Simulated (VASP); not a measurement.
# LiH (Fm-3m) in VASP: a series of runs

LiH is run at these levels: PBE; tasks: single point, relaxation of cell and atoms.

All numbers are computed with VASP 6.6.1; they aren't measurements. Logs are shortened: lines on timing, memory, paths and dates and some standing lists are left out, and cuts for length are marked.

## (1) The cell of the first run

Symmetry: Fm-3m, No. 225, cubic system. Conventional cell: a = 4.006 Å, b = 4.006 Å, c = 4.006 Å, α = 90.00°, β = 90.00°, γ = 90.00°. Within 2.7 Å of Li (site symmetry m-3m) lie 6 H at 2.00 Å. H (site symmetry m-3m) has 6 Li at 2.00 Å within 2.7 Å.

## (2) Single point, PBE

INCAR

```
  PREC = Accurate
  ENCUT = 750
  EDIFF = 1E-6
  ISMEAR = 0
  SIGMA = 0.01
  LREAL = False
  LASPH = True
  NELM = 120
  ALGO = Normal
  ISIF = 2
  LWAVE = False
  LCHARG = True
  GGA = PE
  LELF = True
  LVHAR = True
  NBANDS = 9
  GGA_COMPAT = False
```

KPOINTS

```
Automatic mesh
0
Gamma
  12 12 12
```

POSCAR

```
LiH
1.0
    0.0000000000      2.0032112749      2.0032112749
    2.0032112749      0.0000000000      2.0032112749
    2.0032112749      2.0032112749      0.0000000000
Li H
1 1
Direct
    0.0000000000      0.0000000000      0.0000000000
    0.5000000000      0.5000000000      0.5000000000
```

Potentials or basis: VASP PAW PBE potentials, release 64 (Li_sv, H).

The run is started by

```bash
cat potpaw_PBE.64/Li_sv/POTCAR potpaw_PBE.64/H/POTCAR > POTCAR
mpirun -np 1 vasp_std > vasp.out
```

OUTCAR:

```text
PREC = Accurate
   ENCUT = 750
   EDIFF = 1E-6
   ISMEAR = 0
   LREAL = False
   LASPH = True
   NELM = 120
   ISIF = 2
   GGA = PE

 ion  position               nearest neighbor table
   1  0.000  0.000  0.000-
   2  0.500  0.500  0.500-

  LATTYP: Found a face centered cubic cell.
 ALAT       =     4.0064225498

  Lattice vectors:

 A1 = (   0.0000000000,   2.0032112749,   2.0032112749)
 A2 = (   2.0032112749,   0.0000000000,   2.0032112749)
 A3 = (   2.0032112749,   2.0032112749,   0.0000000000)

Analysis of symmetry for initial positions (statically):
=====================================================================
 Subroutine PRICEL returns:
 Original cell was already a primitive cell.

 Routine SETGRP: Setting up the symmetry group for a
 face centered cubic supercell.

 Subroutine GETGRP returns: Found 48 space group operations
 (whereof 48 operations were pure point group operations)
 out of a pool of 48 trial point group operations.

The static configuration has the point symmetry O_h .

Analysis of symmetry for dynamics (positions and initial velocities):
=====================================================================
 Subroutine PRICEL returns:
 Original cell was already a primitive cell.

 Routine SETGRP: Setting up the symmetry group for a
 face centered cubic supercell.

 Subroutine GETGRP returns: Found 48 space group operations
 (whereof 48 operations were pure point group operations)
 out of a pool of 48 trial point group operations.

The dynamic configuration has the point symmetry O_h .

 Subroutine INISYM returns: Found 48 space group operations
 (whereof 48 operations are pure point group operations),
 and found     1 'primitive' translations

----------------------------------------------------------------------------------------

                                     Primitive cell

  volume of cell :      16.0772

  direct lattice vectors                    reciprocal lattice vectors
     0.000000000  2.003211275  2.003211275    -0.249599234  0.249599234  0.249599234
     2.003211275  0.000000000  2.003211275     0.249599234 -0.249599234  0.249599234
     2.003211275  2.003211275  0.000000000     0.249599234  0.249599234 -0.249599234

  length of vectors
     2.832968553  2.832968553  2.832968553     0.432318555  0.432318555  0.432318555

  position of ions in fractional coordinates (direct lattice)
     0.000000000  0.000000000  0.000000000
     0.500000000  0.500000000  0.500000000

  ion indices of the primitive-cell ions
   primitive index   ion index
                 1           1
                 2           2

----------------------------------------------------------------------------------------

 KPOINTS: Automatic mesh

Automatic generation of k-mesh.
 Grid dimensions read from file:
 generate k-points for:   12   12   12

 Generating k-lattice:

  Cartesian coordinates                     Fractional coordinates (reciprocal lattice)
    -0.020799936  0.020799936  0.020799936     0.083333333  0.000000000  0.000000000
     0.020799936 -0.020799936  0.020799936     0.000000000  0.083333333  0.000000000
     0.020799936  0.020799936 -0.020799936     0.000000000  0.000000000  0.083333333

  Length of vectors
     0.036026546  0.036026546  0.036026546

  Shift w.r.t. Gamma in fractional coordinates (k-lattice)
     0.000000000  0.000000000  0.000000000

 Subroutine IBZKPT returns following result:
 ===========================================

 Found     72 irreducible k-points:

 Following reciprocal coordinates:
            Coordinates               Weight
  0.000000  0.000000  0.000000      1.000000
  0.083333  0.000000  0.000000      8.000000
  0.166667  0.000000  0.000000      8.000000
  0.250000  0.000000  0.000000      8.000000
  0.333333  0.000000  0.000000      8.000000
  0.416667  0.000000  0.000000      8.000000
[... 16 lines left out ...]
  0.500000  0.166667  0.000000     24.000000
 -0.416667  0.166667  0.000000     24.000000
 [... further k-points ...]
   k-points           NKPTS =     72   k-points in BZ     NKDIM =     72   number of bands    NBANDS=      9
   number of dos      NEDOS =    301   number of ions     NIONS =      2
   total plane-waves  NPLWV =  21952
   dimension x,y,z NGX =    28 NGY =   28 NGZ =   28
   dimension x,y,z NGXF=    56 NGYF=   56 NGZF=   56
   ions per type =               1   1
   NGX,Y,Z   is equivalent  to a cutoff of  16.43, 16.43, 16.43 a.u.
   NGXF,Y,Z  is equivalent  to a cutoff of  32.86, 32.86, 32.86 a.u.
 SYSTEM =  unknown system
   PREC   = accura    normal or accurate (medium, high low for compatibility)
   ISTART =      0    job   : 0-new  1-cont  2-samecut
   ICHARG =      2    charge: 1-file 2-atom 10-const
   ISPIN  =      1    spin polarized calculation?
   LNONCOLLINEAR =      F non collinear calculations
   LSORBIT =      F    spin-orbit coupling
   LASPH  =      T    aspherical Exc in radial PAW
   ENCUT  =  750.0 eV  55.12 Ry    7.42 a.u.   6.33  6.33  6.33*2*pi/ulx,y,z
   NELM   =    120;   NELMIN=  2; NELMDL= -5     # of ELM steps
   EDIFF  = 0.1E-05   stopping-criterion for ELM
   LREAL  =      F    real-space projection
   EDIFFG = 0.1E-04   stopping-criterion for IOM
   NSW    =      0    number of steps for IOM
   IBRION =     -1    ionic relax: 0-MD 1-quasi-New 2-CG
   NFREE  =      0    steps in history (QN), initial steepest desc. (CG)
   ISIF   =      2    stress and relaxation
   ISYM   =      2    0-nonsym 1-usesym 2-fastsym
   POTIM  = 0.5000    time-step for ionic-motion
   TEBEG  =    0.0;   TEEND  =   0.0 temperature during run
   PSTRESS=    0.0 pullay stress
   NELECT =       4.0000    total number of electrons
   NUPDOWN=      -1.0000    fix difference up-down
   EMIN   =  10.00;   EMAX   =-10.00  energy-range for DOS
   EFERMI =   0.00;   METHOD = LEGACY
   ISMEAR =     0;   SIGMA  =   0.01  broadening in eV -4-tet -1-fermi 0-gaus
   EFERMI_NEDOS =   21; number of points for ismear=-14 and -15
   IALGO  =     38    algorithm
   IMIX   =      4    mixing-type and parameters
     AMIX     =   0.40;   BMIX     =  1.00
     AMIX_MAG =   1.60;   BMIX_MAG =  1.00
  volume/ion in A,a.u.               =       8.04        54.25
  Fermi-wavevector in a.u.,A,eV,Ry     =   1.029654  1.945764 14.424731  1.060188
  Thomas-Fermi vector in A             =   2.163713
   LORBIT       =      0    0 simple, 1 ext, 2 COOP (PROOUT), +10 PAW based schemes
   GGA     = PE    functional components
   LHFCALC =     F    Hartree Fock is set to
   AEXX    =    0.0000 exact exchange contribution
   IVDW    =     0    specifies the selected vdW correction
   LEPSILON=     F    determine dielectric tensor
   LRPA    =     F    only Hartree local field effects (RPA)
 non-spin polarized calculation
 Gauss-broadening in eV      SIGMA  =   0.01
  energy-cutoff  :      750.00
  volume of cell :       16.08
 maximum number of plane-waves:       760
 NGX is ok and might be reduce to    28

 number of electron       4.0000001 magnetization

 Free energy of the ion-electron system (eV)
  ---------------------------------------------------
  ext. energy  EPLUGINS =         0.00000000
  ---------------------------------------------------
  free energy    TOTEN  =        -6.12689108 eV

  energy without entropy =       -6.12689108  energy(sigma->0) =       -6.12689108

 E-fermi :   0.1489     XC(G=0):  -8.5180

 val. band max:        0.0948125290   @ k =   0.5000   0.5000   0.0000
 cond. band min:       3.0750702522   @ k =   0.5000   0.5000   0.0000
 fundamental gap:      2.9802577232
 Fermi energy:         0.1489368946

 k-point     1 :       0.0000    0.0000    0.0000
  band No.  band energies     occupation
      1     -44.1839      2.00000
      2      -5.3513      2.00000
      3      16.1950      0.00000
      4      18.0038      0.00000
      5      18.0038      0.00000
      6      18.0038      0.00000
      7      22.7220      0.00000
      8      22.7220      0.00000
      9      22.7220      0.00000

 k-point     2 :       0.0833    0.0000    0.0000
  band No.  band energies     occupation
      1     -44.1807      2.00000
      2      -5.2278      2.00000
      3      15.1626      0.00000
      4      17.2334      0.00000
      5      17.7175      0.00000
      6      17.7175      0.00000
      7      22.1366      0.00000
      8      23.3327      0.00000
      9      23.3327      0.00000

 k-point     3 :       0.1667    0.0000    0.0000
  band No.  band energies     occupation
      1     -44.1722      2.00000
      2      -4.8643      2.00000
      3      12.5960      0.00000
      4      16.1391      0.00000
      5      17.1813      0.00000
      6      17.1813      0.00000
      7      22.6110      0.00000
      8      23.9702      0.00000
      9      23.9702      0.00000

 k-point     4 :       0.2500    0.0000    0.0000
  band No.  band energies     occupation
      1     -44.1606      2.00000
      2      -4.2843      2.00000
      3       9.8233      0.00000
      4      15.1752      0.00000
      5      16.7546      0.00000
      6      16.7546      0.00000
      7      22.2748      0.00000
      8      22.2748      0.00000
      9      23.7105      0.00000
[... 205 lines left out ...]
 k-point    22 :       0.4167    0.1667    0.0000
  band No.  band energies     occupation
      1     -44.1397      2.00000
      2      -2.7776      2.00000
      3       6.8043      0.00000
      4      11.2907      0.00000
      5      13.5830      0.00000
      6      16.6966      0.00000
      7      22.1969      0.00000
      8      24.5846      0.00000
      9      24.7576      0.00000

 k-point    23 :       0.5000    0.1667    0.0000
  band No.  band energies     occupation
      1     -44.1338      2.00000
      2      -2.1290      2.00000
      3       5.3917      0.00000
      4      10.6323      0.00000
      5      13.8970      0.00000
      6      16.1816      0.00000
      7      23.3682      0.00000
      8      23.5082      0.00000
      9      26.1488      0.00000

 k-point    24 :      -0.4167    0.1667    0.0000
  band No.  band energies     occupation
      1     -44.1330      2.00000
      2      -2.0308      2.00000
      3       5.2051      0.00000
      4      10.2868      0.00000
      5      14.5708      0.00000
      6      15.8778      0.00000
      7      22.4949      0.00000
      8      24.2999      0.00000
      9      27.6890      0.00000

 [... further k-points ...]

------------------------ aborting loop because EDIFF is reached ----------------------------------------

  FORCE on cell =-STRESS in cart. coord.  units (eV):
  Direction    XX          YY          ZZ          XY          YZ          ZX
  --------------------------------------------------------------------------------------
  -------------------------------------------------------------------------------------
  Total       -0.0183193     -0.0183193     -0.0183193     -0.0000000     -0.0000000      0.0000000
  in kB       -1.8256108     -1.8256108     -1.8256108     -0.0000000     -0.0000000      0.0000000
  external PRESSURE =      -1.8256108 kB  Pullay stress =       0.0000000 kB

 VOLUME and BASIS-vectors are now :
 -----------------------------------------------------------------------------
  energy-cutoff  :      750.00
  volume of cell :       16.08
      direct lattice vectors                 reciprocal lattice vectors
     0.000000000  2.003211275  2.003211275    -0.249599234  0.249599234  0.249599234
     2.003211275  0.000000000  2.003211275     0.249599234 -0.249599234  0.249599234
     2.003211275  2.003211275  0.000000000     0.249599234  0.249599234 -0.249599234

 POSITION                                       TOTAL-FORCE (eV/Angst)
 -----------------------------------------------------------------------------------
      0.00000      0.00000      0.00000         0.000000      0.000000      0.000000
      2.00321      2.00321      2.00321        -0.000000     -0.000000     -0.000000
 -----------------------------------------------------------------------------------
    total drift:                                0.000000      0.000000      0.000000

  FREE ENERGIE OF THE ION-ELECTRON SYSTEM (eV)
  ---------------------------------------------------
  free  energy   TOTEN  =        -6.1268910793 eV

  energy  without entropy=       -6.1268910793  energy(sigma->0) =       -6.12689108
```

It took 17 s on 1 thread of Intel Xeon (Emerald Rapids), shared host; peak memory 0.16 GiB.

Results:

| Item | Value |
| --- | --- |
| Free energy | -6.1269 eV |
| Pressure | -0.2 GPa |
| Band gap on the k mesh | 2.98 eV |

A k mesh can miss the band edges.

## (3) Relaxation of cell and atoms, PBE

INCAR

```
SYSTEM = LiH
  ALGO = Normal
  EDIFF = 1E-7
  EDIFFG = -0.001
  ENCUT = 750
  GGA = PE
  GGA_COMPAT = .False.
  IBRION = 2
  ISIF = 3
  ISMEAR = 0
  LASPH = .True.
  LCHARG = .False.
  LREAL = .False.
  LWAVE = .False.
  NELM = 120
  NELMIN = 4
  NSW = 80
  PREC = Accurate
  SIGMA = 0.01
```

KPOINTS

```
k-points
0
Gamma
  12 12 12
  0 0 0
```

POSCAR is that of step 2.

Potentials or basis: VASP PAW PBE potentials, release 64 (Li_sv, H).

The run is started by

```bash
cat potpaw_PBE.64/Li_sv/POTCAR potpaw_PBE.64/H/POTCAR > POTCAR
mpirun -np 1 vasp_std > vasp.out
```

It took 23 s on 1 thread of Intel Xeon 8481C, shared host; peak memory 0.15 GiB.

The run converged. Its results:

* Free energy: -6.1269 eV
* Relaxed volume: 8.00 Å³/atom
* Relaxed cell: a = 2.828 Å, b = 2.828 Å, c = 2.828 Å, α = 60.00°, β = 60.00°, γ = 60.00°
* Space group after relaxing (to 0.1 Å): Fm-3m (No. 225)
* Energy gained by relaxing: 0.0 meV/atom
* Ionic steps: 3
* Pressure after relaxing: 0.0 GPa
* Band gap on the k mesh: 2.98 eV

Final structure:
```
CELL_PARAMETERS angstrom
0.00000 1.99983 1.99983
1.99983 0.00000 1.99983
1.99983 1.99983 0.00000
ATOMIC_POSITIONS crystal
Li 0.00000 0.00000 0.00000
H 0.50000 0.50000 0.50000
```

Levels at points of the mesh, in eV from the valence-band top:
```
           k point  band 1  band 2  band 3  band 4  band 5  band 6
(0.00, 0.00, 0.00)  -44.27   -5.47   16.17   17.96   17.96   17.96
(0.50, 0.00, 0.00)  -44.23   -2.65    4.93   13.72   16.56   16.56
(0.50, 0.50, 0.00)  -44.21    0.00    2.98   10.85   10.85   14.02
```

A k mesh can miss the band edges.
